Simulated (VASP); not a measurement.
# WS2 in VASP: notebook

The runs below take WS2 through single point, with r2SCAN.

Program: VASP 6.6.1. These are calculated values, not measurements. Logs are shortened: lines on timing, memory, paths and dates and some standing lists are left out, and cuts for length are marked.

### Step 1. The cell of the first run

The cell holds a slab with vacuum, 6 atoms: a = 3.171 Å, b = 3.171 Å, c = 43.900 Å, α = 90.00°, β = 90.00°, γ = 120.00°.

### Step 2. Single point, r2SCAN

Input file POSCAR:

```
WS2
1.0
    3.1709030096      0.0000000000      0.0000000000
   -1.5854515048      2.7460825592      0.0000000000
    0.0000000000      0.0000000000     43.9001414432
W S
2 4
Direct
    0.3333333333      0.6666666667      0.2467723979
    0.3333333333      0.6666666667      0.3910387589
    0.6666666667      0.3333333333      0.2823403985
    0.6666666667      0.3333333333      0.2111852019
    0.0000000000      0.0000000000      0.4266259550
    0.0000000000      0.0000000000      0.3554707583
```

Input file INCAR.step1:

```
SYSTEM = WS2
PREC = Accurate
ENCUT = 440
ISMEAR = 0
SIGMA = 0.01
LREAL = .False.
LASPH = .True.
NELM = 120
LDIPOL = .True.
IDIPOL = 3
DIPOL = 0.5 0.5 0.319
NBANDS = 35
GGA = PE
ALGO = Normal
EDIFF = 1E-5
LWAVE = .True.
LCHARG = .False.
GGA_COMPAT = .False.
NELMDL = -8
```

Input file INCAR.step2:

```
SYSTEM = WS2
PREC = Accurate
ENCUT = 440
EDIFF = 1E-6
ISMEAR = 0
SIGMA = 0.01
LREAL = .False.
LASPH = .True.
NELM = 120
ALGO = Normal
ISIF = 2
LWAVE = .False.
LCHARG = .False.
LDIPOL = .True.
IDIPOL = 3
DIPOL = 0.5 0.5 0.319
METAGGA = R2SCAN
LMIXTAU = .True.
NBANDS = 35
ISTART = 1
GGA_COMPAT = .False.
```

Input file KPOINTS:

```
Automatic mesh
0
Gamma
  12 12 1
  0 0 0
```

Potentials or basis: VASP PAW PBE potentials, release 64 (W_sv, S).

Command:

```console
$ cat potpaw_PBE.64/W_sv/POTCAR potpaw_PBE.64/S/POTCAR > POTCAR
$ cp INCAR.step1 INCAR
$ mpirun -np 1 vasp_std > vasp.out
$ cp INCAR.step2 INCAR
$ mpirun -np 1 vasp_std > vasp.out
```

OUTCAR:

```text
SYSTEM = WS2
   PREC = Accurate
   ENCUT = 440
   EDIFF = 1E-6
   ISMEAR = 0
   LREAL = .False.
   LASPH = .True.
   NELM = 120
   ISIF = 2
   METAGGA = R2SCAN
   ISTART = 1

 ion  position               nearest neighbor table
   1  0.333  0.667  0.247-   3 2.41   3 2.41   3 2.41   4 2.41   4 2.41   4 2.41
   2  0.333  0.667  0.391-   6 2.41   6 2.41   6 2.41   5 2.41   5 2.41   5 2.41
   3  0.667  0.333  0.282-   1 2.41   1 2.41   1 2.41
   4  0.667  0.333  0.211-   1 2.41   1 2.41   1 2.41
   5  0.000  0.000  0.427-   2 2.41   2 2.41   2 2.41
   6  0.000  0.000  0.355-   2 2.41   2 2.41   2 2.41

  LATTYP: Found a hexagonal cell.
 ALAT       =     3.1709030096
 C/A-ratio  =    13.8446812502

  Lattice vectors:

 A1 = (   3.1709030096,   0.0000000000,   0.0000000000)
 A2 = (  -1.5854515048,   2.7460825592,   0.0000000000)
 A3 = (   0.0000000000,   0.0000000000,  43.9001414432)

Analysis of symmetry for initial positions (statically):
=====================================================================
 Subroutine PRICEL returns:
 Original cell was already a primitive cell.

 Routine SETGRP: Setting up the symmetry group for a
 hexagonal supercell.

 Subroutine GETGRP returns: Found 12 space group operations
 (whereof  6 operations were pure point group operations)
 out of a pool of 24 trial point group operations.

The static configuration has the point symmetry C_3v.
 The point group associated with its full space group is D_3d.

Analysis of symmetry for dynamics (positions and initial velocities):
=====================================================================
 Subroutine PRICEL returns:
 Original cell was already a primitive cell.

 Routine SETGRP: Setting up the symmetry group for a
 hexagonal supercell.

 Subroutine GETGRP returns: Found 12 space group operations
 (whereof  6 operations were pure point group operations)
 out of a pool of 24 trial point group operations.

The dynamic configuration has the point symmetry C_3v.
 The point group associated with its full space group is D_3d.

 Subroutine INISYM returns: Found 12 space group operations
 (whereof  6 operations are pure point group operations),
 and found     1 'primitive' translations

----------------------------------------------------------------------------------------

                                     Primitive cell

  volume of cell :     382.2632

  direct lattice vectors                    reciprocal lattice vectors
     3.170903010  0.000000000  0.000000000     0.315367577  0.182077556  0.000000000
    -1.585451505  2.746082559  0.000000000     0.000000000  0.364155111  0.000000000
     0.000000000  0.000000000 43.900141443     0.000000000  0.000000000  0.022778970

  length of vectors
     3.170903010  3.170903010 43.900141443     0.364155111  0.364155111  0.022778970

  position of ions in fractional coordinates (direct lattice)
     0.333333333  0.666666667  0.246772398
     0.333333333  0.666666667  0.391038759
     0.666666667  0.333333333  0.282340398
     0.666666667  0.333333333  0.211185202
     0.000000000  0.000000000  0.426625955
     0.000000000  0.000000000  0.355470758

  ion indices of the primitive-cell ions
   primitive index   ion index
                 1           1
                 2           2
                 3           3
                 4           4
                 5           5
                 6           6

----------------------------------------------------------------------------------------

 KPOINTS: Automatic mesh

Automatic generation of k-mesh.
 Grid dimensions read from file:
 generate k-points for:   12   12    1

 Generating k-lattice:

  Cartesian coordinates                     Fractional coordinates (reciprocal lattice)
     0.026280631  0.015173130  0.000000000     0.083333333  0.000000000  0.000000000
     0.000000000  0.030346259  0.000000000     0.000000000  0.083333333  0.000000000
     0.000000000  0.000000000  0.022778970     0.000000000  0.000000000  1.000000000

  Length of vectors
     0.030346259  0.030346259  0.022778970

  Shift w.r.t. Gamma in fractional coordinates (k-lattice)
     0.000000000  0.000000000  0.000000000

 Subroutine IBZKPT returns following result:
 ===========================================

 Found     19 irreducible k-points:

 Following reciprocal coordinates:
            Coordinates               Weight
  0.000000  0.000000  0.000000      1.000000
  0.083333  0.000000  0.000000      6.000000
  0.166667  0.000000  0.000000      6.000000
  0.250000  0.000000  0.000000      6.000000
  0.333333  0.000000  0.000000      6.000000
  0.416667  0.000000  0.000000      6.000000
[... 11 lines left out ...]
  0.333333  0.250000  0.000000     12.000000
  0.333333  0.333333  0.000000      2.000000
   k-points           NKPTS =     19   k-points in BZ     NKDIM =     19   number of bands    NBANDS=     35
   number of dos      NEDOS =    301   number of ions     NIONS =      6
   total plane-waves  NPLWV = 172800
   dimension x,y,z NGX =    24 NGY =   24 NGZ =  300
   dimension x,y,z NGXF=    48 NGYF=   48 NGZF=  600
   ions per type =               2   4
   NGX,Y,Z   is equivalent  to a cutoff of  12.58, 12.58, 11.36 a.u.
   NGXF,Y,Z  is equivalent  to a cutoff of  25.17, 25.17, 22.72 a.u.
 SYSTEM =  WS2
   PREC   = accura    normal or accurate (medium, high low for compatibility)
   ISTART =      1    job   : 0-new  1-cont  2-samecut
   ICHARG =      0    charge: 1-file 2-atom 10-const
   ISPIN  =      1    spin polarized calculation?
   LNONCOLLINEAR =      F non collinear calculations
   LSORBIT =      F    spin-orbit coupling
   LASPH  =      T    aspherical Exc in radial PAW
   ENCUT  =  440.0 eV  32.34 Ry    5.69 a.u.   5.42  5.42 75.08*2*pi/ulx,y,z
   NELM   =    120;   NELMIN=  2; NELMDL=  0     # of ELM steps
   EDIFF  = 0.1E-05   stopping-criterion for ELM
   LREAL  =      F    real-space projection
   EDIFFG = 0.1E-04   stopping-criterion for IOM
   NSW    =      0    number of steps for IOM
   IBRION =     -1    ionic relax: 0-MD 1-quasi-New 2-CG
   NFREE  =      0    steps in history (QN), initial steepest desc. (CG)
   ISIF   =      2    stress and relaxation
   ISYM   =      2    0-nonsym 1-usesym 2-fastsym
   POTIM  = 0.5000    time-step for ionic-motion
   TEBEG  =    0.0;   TEEND  =   0.0 temperature during run
   PSTRESS=    0.0 pullay stress
   NELECT =      52.0000    total number of electrons
   NUPDOWN=      -1.0000    fix difference up-down
   EMIN   =  10.00;   EMAX   =-10.00  energy-range for DOS
   EFERMI =   0.00;   METHOD = LEGACY
   ISMEAR =     0;   SIGMA  =   0.01  broadening in eV -4-tet -1-fermi 0-gaus
   EFERMI_NEDOS =   21; number of points for ismear=-14 and -15
   IALGO  =     38    algorithm
   IMIX   =      4    mixing-type and parameters
     AMIX     =   0.40;   BMIX     =  1.00
     AMIX_MAG =   1.60;   BMIX_MAG =  1.00
  volume/ion in A,a.u.               =      63.71       429.94
  Fermi-wavevector in a.u.,A,eV,Ry     =   0.841954  1.591063  9.644991  0.708887
  Thomas-Fermi vector in A             =   1.956582
   LORBIT       =      0    0 simple, 1 ext, 2 COOP (PROOUT), +10 PAW based schemes
   METAGGA = R2SCAN    functional components
   LHFCALC =     F    Hartree Fock is set to
   AEXX    =    0.0000 exact exchange contribution
   IVDW    =     0    specifies the selected vdW correction
   LEPSILON=     F    determine dielectric tensor
   LRPA    =     F    only Hartree local field effects (RPA)
 non-spin polarized calculation
 Gauss-broadening in eV      SIGMA  =   0.01
  energy-cutoff  :      440.00
  volume of cell :      382.26
 maximum number of plane-waves:      8167
 NGX is ok and might be reduce to    24
   NGX = 11   NGY = 11   NGZ =151

 dipolmoment           0.000000      0.000000      0.000000 electrons x Angstroem

 number of electron      51.9999998 magnetization

 dipolmoment           0.000000      0.000000     -0.000004 electrons x Angstroem

 Free energy of the ion-electron system (eV)
  ---------------------------------------------------
  ext. energy  EPLUGINS =         0.00000000
  ---------------------------------------------------
  free energy    TOTEN  =      -140.09593252 eV

  energy without entropy =     -140.09593252  energy(sigma->0) =     -140.09593252

 E-fermi :  -1.8071     XC(G=0):  -3.4340

 val. band max:       -2.0073282861   @ k =   0.0000   0.0000   0.0000
 cond. band min:      -0.4265259138   @ k =   0.3333   0.3333   0.0000
 fundamental gap:      1.5808023723
 Fermi energy:        -1.8070507614

 k-point     1 :       0.0000    0.0000    0.0000
  band No.  band energies     occupation
      1     -78.3360      2.00000
      2     -78.3360      2.00000
      3     -41.9332      2.00000
      4     -41.9331      2.00000
      5     -41.7662      2.00000
      6     -41.7662      2.00000
[... 27 lines left out ...]
     34       0.8831      0.00000
     35       3.2945      0.00000

 k-point     2 :       0.0833    0.0000    0.0000
  band No.  band energies     occupation
      1     -78.3347      2.00000
      2     -78.3346      2.00000
      3     -41.9285      2.00000
      4     -41.9285      2.00000
      5     -41.7917      2.00000
      6     -41.7916      2.00000
[... 27 lines left out ...]
     34       0.9716      0.00000
     35       3.5356      0.00000

 k-point     3 :       0.1667    0.0000    0.0000
  band No.  band energies     occupation
      1     -78.3310      2.00000
      2     -78.3309      2.00000
      3     -41.9157      2.00000
      4     -41.9157      2.00000
      5     -41.8606      2.00000
      6     -41.8605      2.00000
[... 27 lines left out ...]
     34       1.4899      0.00000
     35       3.9722      0.00000

 k-point     4 :       0.2500    0.0000    0.0000
  band No.  band energies     occupation
      1     -78.3260      2.00000
      2     -78.3259      2.00000
      3     -41.9535      2.00000
      4     -41.9534      2.00000
      5     -41.8982      2.00000
      6     -41.8981      2.00000
[... 27 lines left out ...]
     34       2.0372      0.00000
     35       4.5961      0.00000

 k-point     5 :       0.3333    0.0000    0.0000
  band No.  band energies     occupation
      1     -78.3209      2.00000
      2     -78.3209      2.00000
      3     -42.0450      2.00000
      4     -42.0449      2.00000
      5     -41.8806      2.00000
      6     -41.8805      2.00000
[... 448 lines left out ...]
 k-point    17 :       0.2500    0.2500    0.0000
  band No.  band energies     occupation
      1     -78.3159      2.00000
      2     -78.3158      2.00000
      3     -42.0672      2.00000
      4     -42.0672      2.00000
      5     -41.9235      2.00000
      6     -41.9235      2.00000
[... 27 lines left out ...]
     34       3.1240      0.00000
     35       4.8005      0.00000

 k-point    18 :       0.3333    0.2500    0.0000
  band No.  band energies     occupation
      1     -78.3141      2.00000
      2     -78.3140      2.00000
      3     -42.0716      2.00000
      4     -42.0715      2.00000
      5     -41.9607      2.00000
      6     -41.9606      2.00000
[... 27 lines left out ...]
     34       3.3567      0.00000
     35       4.1393      0.00000

 k-point    19 :       0.3333    0.3333    0.0000
  band No.  band energies     occupation
      1     -78.3134      2.00000
      2     -78.3133      2.00000
      3     -42.0421      2.00000
      4     -42.0421      2.00000
      5     -42.0056      2.00000
      6     -42.0055      2.00000
[... 27 lines left out ...]
     34       3.5653      0.00000
     35       4.1726      0.00000

------------------------ aborting loop because EDIFF is reached ----------------------------------------

 vacuum level on the upper side and lower side of the slab       (xc-potential included)        -0.000         0.000

  FORCE on cell =-STRESS in cart. coord.  units (eV):
  Direction    XX          YY          ZZ          XY          YZ          ZX
  --------------------------------------------------------------------------------------
  -------------------------------------------------------------------------------------
  Total        0.9879611      0.9879611      0.4737190      0.0000000      0.0000000      0.0000000
  in kB        4.1408354      4.1408354      1.9854956      0.0000000      0.0000000      0.0000000
  external PRESSURE =       3.4223888 kB  Pullay stress =       0.0000000 kB

 VOLUME and BASIS-vectors are now :
 -----------------------------------------------------------------------------
  energy-cutoff  :      440.00
  volume of cell :      382.26
      direct lattice vectors                 reciprocal lattice vectors
     3.170903010  0.000000000  0.000000000     0.315367577  0.182077556  0.000000000
    -1.585451505  2.746082559  0.000000000     0.000000000  0.364155111  0.000000000
     0.000000000  0.000000000 43.900141443     0.000000000  0.000000000  0.022778970

 POSITION                                       TOTAL-FORCE (eV/Angst)
 -----------------------------------------------------------------------------------
     -0.00000      1.83072     10.83334         0.000000      0.000000     -0.020962
     -0.00000      1.83072     17.16666        -0.000000     -0.000000      0.020962
      1.58545      0.91536     12.39478         0.000000     -0.000000     -0.021706
      1.58545      0.91536      9.27106         0.000000      0.000000     -0.034752
      0.00000      0.00000     18.72894        -0.000000     -0.000000      0.034752
      0.00000      0.00000     15.60522        -0.000000      0.000000      0.021706
 -----------------------------------------------------------------------------------
    total drift:                                0.000001      0.000000     -0.000472

  FREE ENERGIE OF THE ION-ELECTRON SYSTEM (eV)
  ---------------------------------------------------
  free  energy   TOTEN  =      -140.0959325186 eV

  energy  without entropy=     -140.0959325186  energy(sigma->0) =     -140.09593252

 vacuum level on the upper side and lower side of the slab         3.500         3.500
```

Run time: 40 min. Hardware: 1 thread of Oxide Virtual Turin-like, shared host; peak memory 0.51 GiB.

Results:

* Free energy: -140.0959 eV
* Largest force: 0.035 eV/Å
* Band gap on the k mesh: 1.58 eV (least direct gap 1.97 eV)

Forces in eV/Å, atoms in the order of the input:
```
W    0.000  0.000 -0.021
W    0.000  0.000  0.021
S    0.000  0.000 -0.022
S    0.000  0.000 -0.035
S    0.000  0.000  0.035
S    0.000  0.000  0.022
```

Caveat: the PAW data sets were made with another functional, which shifts forces and pressure a little; spin-orbit coupling is left out, which moves the levels of the heavy elements.

### Step 3. Single point, r2SCAN

POSCAR is that of step 2.

Input file INCAR.step1:

```
PREC = Accurate
ENCUT = 440
ISMEAR = 0
SIGMA = 0.01
LREAL = F
LASPH = T
NELM = 120
LDIPOL = T
IDIPOL = 3
DIPOL = 0.5 0.5 0.319
NBANDS = 35
GGA = PE
ALGO = Normal
EDIFF = 1E-5
LWAVE = T
LCHARG = F
GGA_COMPAT = F
NELMDL = -8
```

Input file INCAR.step2:

```
PREC = Accurate
ENCUT = 440
EDIFF = 1E-6
ISMEAR = 0
SIGMA = 0.01
LREAL = F
LASPH = T
NELM = 120
ALGO = Normal
ISIF = 2
LWAVE = F
LCHARG = F
LDIPOL = T
IDIPOL = 3
DIPOL = 0.5 0.5 0.319
METAGGA = R2SCAN
LMIXTAU = T
NBANDS = 35
ISTART = 1
GGA_COMPAT = F
```

Input file KPOINTS:

```
regular mesh
0
Gamma
  12 12 1
```

Potentials or basis: VASP PAW PBE potentials, release 64 (W_sv, S).

Command:

```console
$ cat potpaw_PBE.64/W_sv/POTCAR potpaw_PBE.64/S/POTCAR > POTCAR
$ cp INCAR.step1 INCAR
$ mpirun -np 1 vasp_std > vasp.out
$ cp INCAR.step2 INCAR
$ mpirun -np 1 vasp_std > vasp.out
```

Run time: 36 min. Hardware: 1 thread of Oxide Virtual Turin-like, shared host; peak memory 0.51 GiB.

Results (log left out):

```
Free energy            : -140.0959 eV
Largest force          : 0.035 eV/Å
Band gap on the k mesh : 1.58 eV (least direct gap 1.97 eV)
```

Forces on the atoms (eV/Å):
```
W    0.000  0.000 -0.021
W    0.000  0.000  0.021
S    0.000  0.000 -0.022
S    0.000  0.000 -0.035
S    0.000  0.000  0.035
S    0.000  0.000  0.022
```

Levels at points of the mesh, in eV from the valence-band top:
| k point | band 22 | band 23 | band 24 | band 25 | band 26 | band 27 | band 28 | band 29 | band 30 | band 31 |
| --- | --- | --- | --- | --- | --- | --- | --- | --- | --- | --- |
| (0.00, 0.00, 0.00) | -2.14 | -2.13 | -2.13 | -0.61 | 0.00 | 2.69 | 2.69 | 2.75 | 2.75 | 2.86 |
| (0.50, 0.00, 0.00) | -2.46 | -1.82 | -1.75 | -1.45 | -1.28 | 2.67 | 2.68 | 3.09 | 3.14 | 3.78 |

Caveat: the PAW data sets were made with another functional, which shifts forces and pressure a little; spin-orbit coupling is left out, which moves the levels of the heavy elements.
